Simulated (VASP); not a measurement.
A run of VASP 6.6.1 is set up as follows.

POSCAR

```
InAs
1.0
    0.0000000000      2.9033168982      2.9033168982
    2.9033168982      0.0000000000      2.9033168982
    2.9033168982      2.9033168982      0.0000000000
In As
1 1
Direct
    0.0000000000      0.0000000000      0.0000000000
    0.2500000000      0.2500000000      0.2500000000
```

INCAR.step1

```
SYSTEM = InAs
PREC = Accurate
ENCUT = 550
ISMEAR = 0
SIGMA = 0.02
LREAL = .False.
LASPH = .True.
NELM = 120
NBANDS = 16
GGA = PE
ALGO = Normal
EDIFF = 1E-5
LWAVE = .True.
LCHARG = .False.
GGA_COMPAT = .False.
```

INCAR.step2

```
SYSTEM = InAs
PREC = Accurate
ENCUT = 550
EDIFF = 1E-6
ISMEAR = 0
SIGMA = 0.02
LREAL = .False.
LASPH = .True.
NELM = 120
ALGO = Normal
ISIF = 2
LWAVE = .False.
LCHARG = .False.
METAGGA = R2SCAN
LMIXTAU = .True.
NBANDS = 16
ISTART = 1
GGA_COMPAT = .False.
```

KPOINTS

```
regular mesh
0
Gamma
  8 8 8
  0 0 0
```

Potentials or basis: VASP PAW PBE potentials, release 64 (In_d, As).

Run with:

```sh
$ cat potpaw_PBE.64/In_d/POTCAR potpaw_PBE.64/As/POTCAR > POTCAR
$ cp INCAR.step1 INCAR
$ mpirun -np 1 vasp_std > vasp.out
$ cp INCAR.step2 INCAR
$ mpirun -np 1 vasp_std > vasp.out
```

(1) Predict the band gap on the k mesh.

(2) Predict the pressure.

Results:

(1) 0.93 eV.

(2) 12.5 GPa.

Caveat: the cell stands under pressure; the PAW data sets were made with another functional, which shifts forces and pressure a little; spin-orbit coupling is left out, which moves the levels of the heavy elements.

Run time: the r2SCAN single point behind this (2 atoms in its input) took 78 s (wall time) on one MPI rank of Intel Xeon 8481C. The host was shared, so the time is rough.
